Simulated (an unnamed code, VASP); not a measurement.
Two plane-wave programs on ZnS

```
CELL_PARAMETERS angstrom
3.78447 0.00000 0.00000
-1.89224 3.27745 0.00000
0.00000 0.00000 12.39138
ATOMIC_POSITIONS crystal
Zn 0.66667 0.33333 0.75005
Zn 0.33333 0.66667 0.25005
Zn 0.00000 0.00000 0.50012
Zn 0.00000 0.00000 0.00012
S 0.66667 0.33333 0.93759
S 0.33333 0.66667 0.43759
S 0.00000 0.00000 0.68723
S 0.00000 0.00000 0.18723
```

Alike in both runs: functional PBEsol; k mesh 12 × 12 × 4; occupations gaussian, width 0.02 eV; no spin polarisation.

The unnamed code relaxed the structure, and its values are those at the end. VASP's run is a single point on that final structure, the one shown.

|  | VASP | unnamed code |
| --- | --- | --- |
| version | VASP 6.6.1 | unnamed code |
| potentials or method | VASP PAW PBE potentials, release 64 (Zn, S) | scalar-relativistic, plane waves, PAW |
| plane-wave cutoff (eV) | 500 | 420 |
| valence electrons in the cell | 72 | 72 |

```tsv
	VASP	unnamed code	unnamed code less VASP
gap on the k mesh at the Fermi level (eV)	2.13	2.12	-0.007
least direct gap on the mesh (eV)	2.13	2.12	-0.007
pressure (GPa)	0.2	0.0	-0.18
```

VASP's potentials were made for PBE, not for PBEsol.

Time and hardware:

|  | unnamed code | VASP |
| --- | --- | --- |
| wall time | 23 s | not given |
| run on | 4 threads | 1 core |
| processor | Intel Xeon 6975P-C (Granite Rapids) | virtual AMD Turin |
| launch command | `dft run input.yaml --threads 4 --pin off --max-ram 8192MiB --backend cpu --events-out ev --progress --plain --runs-dir out` | `mpirun -np 1 vasp_std > vasp.out` |

Each run was timed once on a shared host, so it is rough. The unnamed code's time covers its whole relaxation, of 4 steps. The unnamed code was a development build.
